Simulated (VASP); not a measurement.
Set up this calculation in VASP 6.6.1, as the native input.

```yaml
Task: single point
Functional: PBE
Potentials_or_basis: VASP PAW PBE potentials, release 64 (Ge_d, Si)
Cutoff: 520 eV
k_mesh: 3 × 3 × 3
Occupations: fermi-dirac, width 0.086 eV
Spin: no spin polarisation
Dipole_correction: no
Further_INCAR_settings: LREAL = Auto; ALGO = Normal; EDIFF = 1e-06; NBANDS = 86
```

The structure of SiGe lies in POSCAR:

```
SiGe
1.0
    7.3724875181     -0.0000000001      0.0000000000
   -3.6862437590      6.3847614798      0.0000000000
    0.0000000000      0.0000000000      6.1306785651
Ge Si
8 8
Direct
   -0.0341868573     -0.0282257999     -0.0051208035
    0.0369435863      0.0201839960      0.5151069276
   -0.0441313247      0.4554762162     -0.0268043738
    0.0321276619      0.5125455368      0.5057174287
    0.5120905888      0.0013161024     -0.0469876209
    0.4777238423      0.0012221287      0.5055888948
    0.5444857387      0.5562267300      0.0149728940
    0.5037917201      0.4994444992      0.5018591282
    0.1342588827      0.3160713218      0.2396974469
    0.3299214622      0.2015414365      0.8222818969
    0.1646624960      0.8135610103      0.2473735956
    0.3215570925      0.6447377890      0.7832942062
    0.6486873655      0.3116542421      0.2497721881
    0.8319111521      0.1535518599      0.7155852249
    0.6591854649      0.8562568887      0.2977813925
    0.8352209997      0.6555864324      0.7364537142
```

The input as run:

INCAR

```
  ALGO = Normal
  EDIFF = 1E-6
  ENCUT = 520
  GGA = PE
  ISIF = 2
  ISMEAR = -1
  LASPH = T
  LCHARG = F
  LREAL = Auto
  LWAVE = F
  NBANDS = 86
  NELM = 80
  PREC = Accurate
  SIGMA = 0.086
```

KPOINTS

```
k-points
0
Gamma
  3 3 3
```

Potentials or basis: VASP PAW PBE potentials, release 64 (Ge_d, Si).

Launch:

```bash
$ cat potpaw_PBE.64/Ge_d/POTCAR potpaw_PBE.64/Si/POTCAR > POTCAR
$ mpirun -np 1 vasp_std > vasp.out
```

Results of the run:

- Pressure: 2.8 GPa
- Largest force: 0.947 eV/Å
- Band gap on the k mesh: zero (bands 72 and 73 overlap by 1.07 eV)

Caveat: the atoms stand as in a frame of molecular dynamics.

It took 9.2 min on 1 thread of AMD EPYC 7R43 64-Core Processor (Zen 3) (shared host), peak memory 0.45 GiB.
